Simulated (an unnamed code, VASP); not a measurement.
Two plane-wave programs on P

INCAR

```
SYSTEM = P
PREC = Accurate
ENCUT = 600
EDIFF = 1E-7
ISMEAR = 0
SIGMA = 0.1
LREAL = .False.
LASPH = .True.
NELM = 100
ALGO = Normal
ISIF = 3
LWAVE = .False.
LCHARG = .False.
GGA = PS
IVDW = 12
IBRION = 2
NSW = 100
EDIFFG = -0.05
```

Contents of KPOINTS:

```
regular mesh
0
Gamma
  6 6 4
  0 0 0
```

File POSCAR:

```
P
1.0
    1.6550000000     -5.2500000000      0.0000000000
    1.6550000000      5.2500000000      0.0000000000
    0.0000000000      0.0000000000      4.3800000000
P
4
Direct
    0.0980000000      0.9020000000      0.9100000000
    0.5980000000      0.4020000000      0.5900000000
    0.9020000000      0.0980000000      0.0900000000
    0.4020000000      0.5980000000      0.4100000000
```

Input for the unnamed code:

```yaml
crystal:
  lattice:
    - [1.655, -5.25, 0.0]
    - [1.655, 5.25, 0.0]
    - [0.0, 0.0, 4.38]
  atoms:
    - { symbol: P, position: [0.098, 0.902, 0.91] }
    - { symbol: P, position: [0.598, 0.402, 0.59] }
    - { symbol: P, position: [0.902, 0.098, 0.09] }
    - { symbol: P, position: [0.402, 0.598, 0.41] }
basis:
  ecutwfc: 420
kpoints:
  mp_grid: { grid: [6, 6, 4] }
hamiltonian:
  xc: pbesol
  dispersion: d3bj
scf:
  occupations: { method: gaussian, width: 0.1 }
output:
  forces: true
  stress: true
  eigenvalues: true
relax:
  adjacent_minimum: "off"
  f_tol: 0.05
  max_steps: 80
  cell: { stress_tol: 0.5 }
```

Alike in both runs: task relaxation of cell and atoms; functional PBEsol; dispersion D3(BJ); k mesh 6 × 6 × 4; occupations gaussian, width 0.1 eV; no spin polarisation.

```csv
,VASP,unnamed code
version,VASP 6.6.1,unnamed code
potentials or method,"VASP PAW PBE potentials, release 64 (P), cutoff 600 eV","scalar-relativistic, plane waves, PAW"
valence electrons in the cell,20,20
```

```csv
,VASP,unnamed code,unnamed code less VASP
"gap on the k mesh at the Fermi level, each at its own relaxed structure (eV)",none,none,-
relaxed volume (Å³/atom),15.44,15.45,+0.006
relaxed length of the cell vector where the two differ most in proportion (Å),5.196,5.214,+0.0178
```

VASP's potentials were made for PBE, not for PBEsol. A gap of «none» marks a metal or a gap that the smearing closes.

Noted on VASP's run: the volume moved by over 15 %.

How long it took:

- unnamed code: 24 s of wall time on 1 thread of an Intel Xeon Platinum 8488C (Sapphire Rapids), started by `dft run input.yaml --threads 1 --pin off --max-ram 2560MiB --backend cpu --events-out ev --progress --plain --runs-dir out`.

Each run was timed once on a shared host, so it is rough. The unnamed code's time covers its whole relaxation, of 10 steps. The unnamed code was a development build.
